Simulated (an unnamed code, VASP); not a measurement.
## GaN in VASP and in the unnamed code

The input POSCAR:

```
GaN
1.0
    0.0000000000      2.1917298925      2.1917298925
    2.1917298925      0.0000000000      2.1917298925
    2.1917298925      2.1917298925      0.0000000000
Ga N
1 1
Direct
    0.0000000000      0.0000000000      0.0000000000
    0.7500000000      0.7500000000      0.7500000000
```

Contents of INCAR.step1:

```
SYSTEM = GaN
PREC     = Accurate       ! precision mode
ENCUT    = 1460           ! plane-wave cutoff, eV
ISMEAR   = 0              ! smearing method
SIGMA    = 0.01           ! smearing width, eV
LREAL    = .False.        ! projectors in reciprocal space
LASPH    = .True.         ! aspherical terms in the spheres
NELM     = 120            ! most SCF steps
NBANDS   = 16             ! bands
GGA      = PE             ! functional
ALGO     = Normal         ! electronic algorithm
EDIFF    = 1E-5           ! SCF threshold, eV
LWAVE    = .True.         ! write WAVECAR
LCHARG   = .False.        ! write CHGCAR
GGA_COMPAT= .False.
```

File INCAR.step2:

```
SYSTEM = GaN
PREC     = Accurate       ! precision mode
ENCUT    = 1460           ! plane-wave cutoff, eV
EDIFF    = 1E-6           ! SCF threshold, eV
ISMEAR   = 0              ! smearing method
SIGMA    = 0.01           ! smearing width, eV
LREAL    = .False.        ! projectors in reciprocal space
LASPH    = .True.         ! aspherical terms in the spheres
NELM     = 120            ! most SCF steps
ALGO     = Normal         ! electronic algorithm
ISIF     = 2              ! what is computed and relaxed
LWAVE    = .False.        ! write WAVECAR
LCHARG   = .False.        ! write CHGCAR
METAGGA  = R2SCAN         ! meta-GGA
LMIXTAU  = .True.       
NBANDS   = 16             ! bands
ISTART   = 1            
GGA_COMPAT= .False.
```

Contents of KPOINTS:

```
Automatic mesh
0
Gamma
  8 8 8
  0 0 0
```

Input for the unnamed code:

```yaml
crystal:
  lattice:
    - [0.0, 2.191729892473018, 2.191729892473018]
    - [2.191729892473018, 0.0, 2.191729892473018]
    - [2.191729892473018, 2.191729892473018, 0.0]
  atoms:
    - { symbol: Ga, position: [0.0, 0.0, 0.0] }
    - { symbol: "N", position: [0.75, 0.75, 0.75] }
basis:
  ecutwfc: 600.0
kpoints:
  mp_grid:
    grid: [8, 8, 8]
hamiltonian:
  xc: r2scan
  pseudopotentials:
    kind: paw
scf:
  occupations:
    method: fixed
output:
  stress: true
```

Alike in both runs: task single point; functional r2SCAN; k mesh 8 × 8 × 8; no spin polarisation.

|  | VASP | unnamed code |
| --- | --- | --- |
| version | VASP 6.6.1 | unnamed code |
| potentials or method | VASP PAW PBE potentials, release 64 (Ga_d, N_h), cutoff 1460 eV | plane waves, PAW |
| occupations | gaussian, width 0.01 eV | fixed |
| valence electrons in the cell | 18 | 18 |

```tsv
	VASP	unnamed code	unnamed code less VASP
pressure (GPa)	19.1	17.9	-1.22
```

VASP's potentials were made for PBE, not for r2SCAN.
